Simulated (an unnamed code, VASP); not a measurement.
## Two plane-wave programs on Zr2PdO6

```
Zr Pd O
1.0
     0.00000    3.62606    3.62606
     3.62606    0.00000    3.62606
     3.62606    3.62606    0.00000
Zr Pd O
2 1 6
Direct
  0.25000 0.25000 0.25000
  0.75000 0.75000 0.75000
  0.00000 0.00000 0.00000
  0.73959 0.26041 0.26041
  0.26041 0.73959 0.73959
  0.26041 0.73959 0.26041
  0.73959 0.26041 0.73959
  0.26041 0.26041 0.73959
  0.73959 0.73959 0.26041
```

Alike in both runs: functional PBE; k mesh 8 × 8 × 8; occupations gaussian, width 0.01 eV; no spin polarisation.

The unnamed code relaxed the structure, and its values are those at the end. VASP's run is a single point on that final structure, the one shown.

|  | VASP | unnamed code |
| --- | --- | --- |
| version | VASP 6.6.1 | unnamed code |
| potentials or method | VASP PAW PBE potentials, release 64 (Zr_sv, Pd, O) | scalar-relativistic, plane waves, PAW |
| plane-wave cutoff (eV) | 520 | 420 |
| valence electrons in the cell | 70 | 78 |

The unnamed code gave:

* gap on the k mesh at the Fermi level (eV): 0.18
* least direct gap on the mesh (eV): 0.84
* pressure (GPa): 0.0
* rms of the force components (eV/Å): 0.000

Question: What did VASP give for the same quantities?

Answer: gap on the k mesh at the Fermi level (eV): 0.18; least direct gap on the mesh (eV): 0.84; pressure (GPa): 0.3; rms of the force components (eV/Å): 0.020.

VASP's potentials hold 70 valence electrons a cell and the unnamed code's 78, so a difference there can come from the potentials and not from the codes.

Run times:

|  | unnamed code | VASP |
| --- | --- | --- |
| wall time | 34 s | not given |
| run on | 1 thread | 1 core |
| processor | Arm Neoverse V1 | AMD EPYC 9R45 (Zen 5) |
| launch command | `dft run input.yaml --threads 1 --pin off --max-ram 2048MiB --backend cpu --events-out ev --progress --plain --runs-dir out` | `mpirun -np 1 vasp_std > vasp.out` |

Each run was timed once on a host shared with other jobs, which can slow it. The unnamed code's time covers its whole relaxation, of 4 steps. The unnamed code was a development build. These times show the scale of the cost.
